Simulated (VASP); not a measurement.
# Zr3Si2 (Pm) in VASP: single point with PBEsol

Aim: the single point of Zr3Si2 with PBEsol.

Everything below comes from runs of VASP 6.6.1. Logs are shortened: lines on timing, memory, paths and dates and some standing lists are left out, and cuts for length are marked.

## Step 1: The cell of the first run

The structure is monoclinic, space group Pm (No. 6). Conventional cell: a = 7.066 Å, b = 3.644 Å, c = 7.066 Å, α = 90.00°, β = 90.00°, γ = 90.00°. Within 3.7 Å of Zr (site symmetry m) lie 6 Si at 2.73 to 2.80 Å and 11 Zr at 3.18 to 3.69 Å. Within 3.7 Å of Zr (site symmetry m) lie 6 Si at 2.73 to 2.80 Å and 11 Zr at 2.96 to 3.69 Å. Zr (site symmetry m) has 6 Si at 2.73 to 2.80 Å and 11 Zr at 3.18 to 3.69 Å within 3.7 Å. Within 3.7 Å of Zr (site symmetry m) lie 6 Si at 2.73 to 2.80 Å and 11 Zr at 2.97 to 3.69 Å. Within 3.5 Å of Zr (site symmetry m) lie 4 Si at 2.40 to 3.20 Å and 8 Zr at 2.96 to 3.43 Å. Zr (site symmetry m) has 4 Si at 2.80 Å and 10 Zr at 3.18 to 3.64 Å within 3.7 Å. Si (site symmetry m) has 8 Zr at 2.40 to 2.80 Å and 1 Si at 2.45 Å within 3.2 Å. Si (site symmetry m) has 1 Si at 2.45 Å and 8 Zr at 2.73 to 3.20 Å within 3.3 Å.

## Step 2: Single point, PBEsol (atom 5 (Zr) moved +0.400 Å towards its neighbour atom 7 (Si) at 2.805 Å)

Input file INCAR:

```
SYSTEM = Zr3Si2
ALGO     = Fast           ! electronic algorithm
EDIFF    = 1E-6           ! SCF threshold, eV
ENCUT    = 520            ! plane-wave cutoff, eV
GGA      = PS             ! functional
ISIF     = 2              ! what is computed and relaxed
ISMEAR   = 0              ! smearing method
LASPH    = .TRUE.         ! aspherical terms in the spheres
LCHARG   = .FALSE.        ! write CHGCAR
LREAL    = .FALSE.        ! projectors in reciprocal space
LWAVE    = .FALSE.        ! write WAVECAR
NBANDS   = 55             ! bands
NELM     = 60             ! most SCF steps
PREC     = Accurate       ! precision mode
SIGMA    = 0.15           ! smearing width, eV
```

Input file KPOINTS:

```
k-points
0
G
  6 6 12
  0 0 0
```

Input file POSCAR:

```
Zr3Si2
1.0
    7.0655778226      0.0000000000      0.0000000000
    0.0000000000      7.0655778226      0.0000000000
    0.0000000000      0.0000000000      3.6444907344
Zr Si
6 4
Direct
    0.1744786440      0.6744786440      0.5000000000
    0.8255213560      0.3255213560      0.5000000000
    0.3255213560      0.1744786440      0.5000000000
    0.6744786440      0.8255213560      0.5000000000
   -0.0538543657      0.0174551443      0.0000000000
    0.5000000000      0.5000000000      0.0000000000
    0.6223900172      0.1223900172      0.0000000000
    0.3776099828      0.8776099828      0.0000000000
    0.8776099828      0.6223900172      0.0000000000
    0.1223900172      0.3776099828      0.0000000000
```

Potentials or basis: VASP PAW PBE potentials, release 64 (Zr_sv, Si).

Launch:

```
> cat potpaw_PBE.64/Zr_sv/POTCAR potpaw_PBE.64/Si/POTCAR > POTCAR
> mpirun -np 1 vasp_std > vasp.out
```

OUTCAR:

```text
SYSTEM = Zr3Si2
   EDIFF = 1E-6
   ENCUT = 520
   GGA = PS
   ISIF = 2
   ISMEAR = 0
   LASPH = .TRUE.
   LREAL = .FALSE.
   NELM = 60
   PREC = Accurate

 ion  position               nearest neighbor table
   1  0.174  0.674  0.500-   8 2.73   8 2.73  10 2.80   9 2.80   9 2.80  10 2.80   6 3.18   6 3.18
                             5 3.43   5 3.43   2 3.49   3 3.69   4 3.69   3 3.69   4 3.69
   2  0.826  0.326  0.500-   7 2.73   7 2.73  10 2.80   9 2.80   9 2.80  10 2.80   5 2.96   5 2.96
                             6 3.18   6 3.18   1 3.49   3 3.69   4 3.69   4 3.69   3 3.69
   3  0.326  0.174  0.500-  10 2.73  10 2.73   7 2.80   7 2.80   8 2.80   8 2.80   6 3.18   6 3.18
                             5 3.43   5 3.43   4 3.49   2 3.69   1 3.69   1 3.69   2 3.69
   4  0.674  0.826  0.500-   9 2.73   9 2.73   7 2.80   7 2.80   8 2.80   8 2.80   5 2.97   5 2.97
                             6 3.18   6 3.18   3 3.49   2 3.69   1 3.69   2 3.69   1 3.69
   5  0.946  0.017  0.000-   7 2.40   9 2.83  10 2.83   2 2.96   2 2.96   4 2.97   4 2.97   8 3.20
                             3 3.43   3 3.43   1 3.43   1 3.43
   6  0.500  0.500  0.000-   7 2.80   8 2.80   9 2.80  10 2.80   1 3.18   2 3.18   3 3.18   4 3.18
                             1 3.18   2 3.18   3 3.18   4 3.18
   7  0.622  0.122  0.000-   5 2.40   8 2.45   2 2.73   2 2.73   4 2.80   3 2.80   3 2.80   4 2.80
                             6 2.80
   8  0.378  0.878  0.000-   7 2.45   1 2.73   1 2.73   3 2.80   4 2.80   3 2.80   4 2.80   6 2.80
                             5 3.20
   9  0.878  0.622  0.000-  10 2.45   4 2.73   4 2.73   2 2.80   1 2.80   2 2.80   1 2.80   6 2.80
                             5 2.83
  10  0.122  0.378  0.000-   9 2.45   3 2.73   3 2.73   2 2.80   1 2.80   2 2.80   1 2.80   6 2.80
                             5 2.83

  LATTYP: Found a simple tetragonal cell.
 ALAT       =     7.0655778226
 C/A-ratio  =     0.5158092977

  Lattice vectors:

 A1 = (   7.0655778226,   0.0000000000,   0.0000000000)
 A2 = (   0.0000000000,   7.0655778226,   0.0000000000)
 A3 = (   0.0000000000,   0.0000000000,   3.6444907344)

Analysis of symmetry for initial positions (statically):
=====================================================================
 Subroutine PRICEL returns:
 Original cell was already a primitive cell.

 Routine SETGRP: Setting up the symmetry group for a
 simple tetragonal supercell.

 Subroutine GETGRP returns: Found  2 space group operations
 (whereof  2 operations were pure point group operations)
 out of a pool of 16 trial point group operations.

The static configuration has the point symmetry C_1h.

Analysis of symmetry for dynamics (positions and initial velocities):
=====================================================================
 Subroutine PRICEL returns:
 Original cell was already a primitive cell.

 Routine SETGRP: Setting up the symmetry group for a
 simple tetragonal supercell.

 Subroutine GETGRP returns: Found  2 space group operations
 (whereof  2 operations were pure point group operations)
 out of a pool of 16 trial point group operations.

The dynamic configuration has the point symmetry C_1h.

 Subroutine INISYM returns: Found  2 space group operations
 (whereof  2 operations are pure point group operations),
 and found     1 'primitive' translations

----------------------------------------------------------------------------------------

                                     Primitive cell

  volume of cell :     181.9417

  direct lattice vectors                    reciprocal lattice vectors
     7.065577823  0.000000000  0.000000000     0.141531241  0.000000000  0.000000000
     0.000000000  7.065577823  0.000000000     0.000000000  0.141531241  0.000000000
     0.000000000  0.000000000  3.644490734     0.000000000  0.000000000  0.274386759

  length of vectors
     7.065577823  7.065577823  3.644490734     0.141531241  0.141531241  0.274386759

  position of ions in fractional coordinates (direct lattice)
     0.174478644  0.674478644  0.500000000
     0.825521356  0.325521356  0.500000000
     0.325521356  0.174478644  0.500000000
     0.674478644  0.825521356  0.500000000
     0.946145634  0.017455144  0.000000000
     0.500000000  0.500000000  0.000000000
     0.622390017  0.122390017  0.000000000
     0.377609983  0.877609983  0.000000000
     0.877609983  0.622390017  0.000000000
     0.122390017  0.377609983  0.000000000

  ion indices of the primitive-cell ions
   primitive index   ion index
                 1           1
                 2           2
                 3           3
                 4           4
                 5           5
                 6           6
                 7           7
                 8           8
                 9           9
                10          10

----------------------------------------------------------------------------------------

 KPOINTS: k-points

Automatic generation of k-mesh.
 Grid dimensions read from file:
 generate k-points for:    6    6   12

 Generating k-lattice:

  Cartesian coordinates                     Fractional coordinates (reciprocal lattice)
     0.023588540  0.000000000  0.000000000     0.166666667  0.000000000  0.000000000
     0.000000000  0.023588540  0.000000000     0.000000000  0.166666667  0.000000000
     0.000000000  0.000000000  0.022865563     0.000000000  0.000000000  0.083333333

  Length of vectors
     0.023588540  0.023588540  0.022865563

  Shift w.r.t. Gamma in fractional coordinates (k-lattice)
     0.000000000  0.000000000  0.000000000

 Subroutine IBZKPT returns following result:
 ===========================================

 Found    140 irreducible k-points:

 Following reciprocal coordinates:
            Coordinates               Weight
  0.000000  0.000000  0.000000      1.000000
  0.166667  0.000000  0.000000      2.000000
  0.000000  0.166667  0.000000      2.000000
  0.333333  0.000000  0.000000      2.000000
  0.000000  0.333333  0.000000      2.000000
  0.500000  0.000000  0.000000      1.000000
[... 16 lines left out ...]
  0.000000  0.166667  0.083333      4.000000
  0.333333  0.000000  0.083333      4.000000
 [... further k-points ...]
   k-points           NKPTS =    140   k-points in BZ     NKDIM =    140   number of bands    NBANDS=     55
   number of dos      NEDOS =    301   number of ions     NIONS =     10
   total plane-waves  NPLWV =  81648
   dimension x,y,z NGX =    54 NGY =   54 NGZ =   28
   dimension x,y,z NGXF=   108 NGYF=  108 NGZF=   56
   ions per type =               6   4
   NGX,Y,Z   is equivalent  to a cutoff of  12.71, 12.71, 12.77 a.u.
   NGXF,Y,Z  is equivalent  to a cutoff of  25.41, 25.41, 25.54 a.u.
 SYSTEM =  Zr3Si2
   PREC   = accura    normal or accurate (medium, high low for compatibility)
   ISTART =      0    job   : 0-new  1-cont  2-samecut
   ICHARG =      2    charge: 1-file 2-atom 10-const
   ISPIN  =      1    spin polarized calculation?
   LNONCOLLINEAR =      F non collinear calculations
   LSORBIT =      F    spin-orbit coupling
   LASPH  =      T    aspherical Exc in radial PAW
   ENCUT  =  520.0 eV  38.22 Ry    6.18 a.u.  13.14 13.14  6.78*2*pi/ulx,y,z
   NELM   =     60;   NELMIN=  2; NELMDL= -5     # of ELM steps
   EDIFF  = 0.1E-05   stopping-criterion for ELM
   LREAL  =      F    real-space projection
   EDIFFG = 0.1E-04   stopping-criterion for IOM
   NSW    =      0    number of steps for IOM
   IBRION =     -1    ionic relax: 0-MD 1-quasi-New 2-CG
   NFREE  =      0    steps in history (QN), initial steepest desc. (CG)
   ISIF   =      2    stress and relaxation
   ISYM   =      2    0-nonsym 1-usesym 2-fastsym
   POTIM  = 0.5000    time-step for ionic-motion
   TEBEG  =    0.0;   TEEND  =   0.0 temperature during run
   PSTRESS=    0.0 pullay stress
   NELECT =      88.0000    total number of electrons
   NUPDOWN=      -1.0000    fix difference up-down
   EMIN   =  10.00;   EMAX   =-10.00  energy-range for DOS
   EFERMI =   0.00;   METHOD = LEGACY
   ISMEAR =     0;   SIGMA  =   0.15  broadening in eV -4-tet -1-fermi 0-gaus
   EFERMI_NEDOS =   21; number of points for ismear=-14 and -15
   IALGO  =     68    algorithm
   IMIX   =      4    mixing-type and parameters
     AMIX     =   0.40;   BMIX     =  1.00
     AMIX_MAG =   1.60;   BMIX_MAG =  1.00
  volume/ion in A,a.u.               =      18.19       122.78
  Fermi-wavevector in a.u.,A,eV,Ry     =   1.285065  2.428420 22.468541  1.651391
  Thomas-Fermi vector in A             =   2.417221
   LORBIT       =      0    0 simple, 1 ext, 2 COOP (PROOUT), +10 PAW based schemes
   GGA     = PS    functional components
   LHFCALC =     F    Hartree Fock is set to
   AEXX    =    0.0000 exact exchange contribution
   IVDW    =     0    specifies the selected vdW correction
   LEPSILON=     F    determine dielectric tensor
   LRPA    =     F    only Hartree local field effects (RPA)
 non-spin polarized calculation
 RMM-DIIS sequential band-by-band and
 Gauss-broadening in eV      SIGMA  =   0.15
  energy-cutoff  :      520.00
  volume of cell :      181.94
 maximum number of plane-waves:      4942
 NGX is ok and might be reduce to    54

 number of electron      88.0000000 magnetization

 Free energy of the ion-electron system (eV)
  ---------------------------------------------------
  ext. energy  EPLUGINS =         0.00000000
  ---------------------------------------------------
  free energy    TOTEN  =       -86.06230474 eV

  energy without entropy =      -85.97875387  energy(sigma->0) =      -86.02052931

 E-fermi :   9.6525     XC(G=0): -11.5603

 val. band max:        9.6520792579   @ k =  -0.1667   0.3333   0.3333
 cond. band min:       9.6538540786   @ k =   0.1667   0.3333  -0.0833
 fundamental gap:      0.0017748207
 Fermi energy:         9.6524598224

 k-point     1 :       0.0000    0.0000    0.0000
  band No.  band energies     occupation
      1     -38.6381      2.00000
      2     -38.6198      2.00000
      3     -38.4868      2.00000
      4     -38.4176      2.00000
      5     -38.4169      2.00000
      6     -38.2784      2.00000
[... 47 lines left out ...]
     54      12.4457      0.00000
[... 1333 lines left out ...]
     54      12.3960      0.00000
     55      12.6753      0.00000

 [... further k-points ...]
[... 5 lines left out ...]
  --------------------------------------------------------------------------------------
  -------------------------------------------------------------------------------------
  Total        5.8041207      0.9237799      1.5346995     -1.6871435      0.0000000      0.0000000
  in kB       51.1110498      8.1347995     13.5145541    -14.8569749      0.0000000      0.0000000
  external PRESSURE =      24.2534678 kB  Pullay stress =       0.0000000 kB

 VOLUME and BASIS-vectors are now :
 -----------------------------------------------------------------------------
  energy-cutoff  :      520.00
  volume of cell :      181.94
      direct lattice vectors                 reciprocal lattice vectors
     7.065577823  0.000000000  0.000000000     0.141531241  0.000000000  0.000000000
     0.000000000  7.065577823  0.000000000     0.000000000  0.141531241  0.000000000
     0.000000000  0.000000000  3.644490734     0.000000000  0.000000000  0.274386759

 POSITION                                       TOTAL-FORCE (eV/Angst)
 -----------------------------------------------------------------------------------
      1.23279      4.76558      1.82225        -0.312159      0.155021      0.000000
      5.83279      2.30000      1.82225        -0.535063      0.630802      0.000000
      2.30000      1.23279      1.82225        -0.401567     -0.008986      0.000000
      4.76558      5.83279      1.82225        -0.693598     -0.037428      0.000000
      6.68507      0.12333      0.00000         5.443763     -1.780649      0.000000
      3.53279      3.53279      0.00000        -0.298705      0.185120      0.000000
      4.39755      0.86476      0.00000        -2.735424      0.718569      0.000000
      2.66803      6.20082      0.00000        -0.509177      0.048279      0.000000
      6.20082      4.39755      0.00000         0.040967      0.034374      0.000000
      0.86476      2.66803      0.00000         0.000963      0.054898      0.000000
 -----------------------------------------------------------------------------------
    total drift:                               -0.001431      0.000591      0.000000

  FREE ENERGIE OF THE ION-ELECTRON SYSTEM (eV)
  ---------------------------------------------------
  free  energy   TOTEN  =       -86.0623047366 eV

  energy  without entropy=      -85.9787538735  energy(sigma->0) =      -86.02052931
```

Wall time 63 min (1 thread of Intel Xeon 6975P-C (Granite Rapids), shared host); peak memory 0.98 GiB.

What came out:

```yaml
Free_energy: -86.0623 eV
Pressure: 2.4 GPa
Largest_force: 5.728 eV/Å
Band_gap_on_the_k_mesh: zero (bands 44 and 45 overlap by 1.16 eV)
```

Forces on the atoms (eV/Å):
```
Zr  -0.312  0.155  0.000
Zr  -0.535  0.631  0.000
Zr  -0.402 -0.009  0.000
Zr  -0.694 -0.037  0.000
Zr   5.444 -1.781  0.000
Zr  -0.299  0.185  0.000
Si  -2.735  0.719  0.000
Si  -0.509  0.048  0.000
Si   0.041  0.034  0.000
Si   0.001  0.055  0.000
```

Levels at points of the mesh, in eV from the Fermi level:
```
           k point  band 41  band 42  band 43  band 44  band 45  band 46  band 47  band 48
(0.00, 0.00, 0.00)    -0.72    -0.40    -0.24    -0.04     0.98     1.05     1.06     1.39
(0.50, 0.00, 0.00)    -0.50    -0.14     0.33     0.52     0.52     0.85     1.23     1.25
(0.00, 0.50, 0.00)    -0.51    -0.23     0.30     0.38     0.50     0.79     1.36     1.44
(0.50, 0.50, 0.00)    -0.53    -0.28    -0.24    -0.07     0.12     0.20     1.13     1.19
(0.00, 0.00, 0.50)    -0.49    -0.47    -0.12     0.12     0.27     0.33     0.64     0.84
(0.50, 0.00, 0.50)    -0.96    -0.91    -0.71    -0.33     0.03     0.38     1.30     2.18
(0.00, 0.50, 0.50)    -1.02    -0.73    -0.56    -0.40     0.19     0.31     1.35     1.86
(0.50, 0.50, 0.50)    -0.97    -0.75    -0.71    -0.69    -0.57    -0.28     1.76     1.85
```

Caveat: the cell differs from its parent crystal (atom 5 (Zr) moved +0.400 Å towards its neighbour atom 7 (Si) at 2.805 Å); the PAW data sets were made with another functional, which shifts forces and pressure a little.
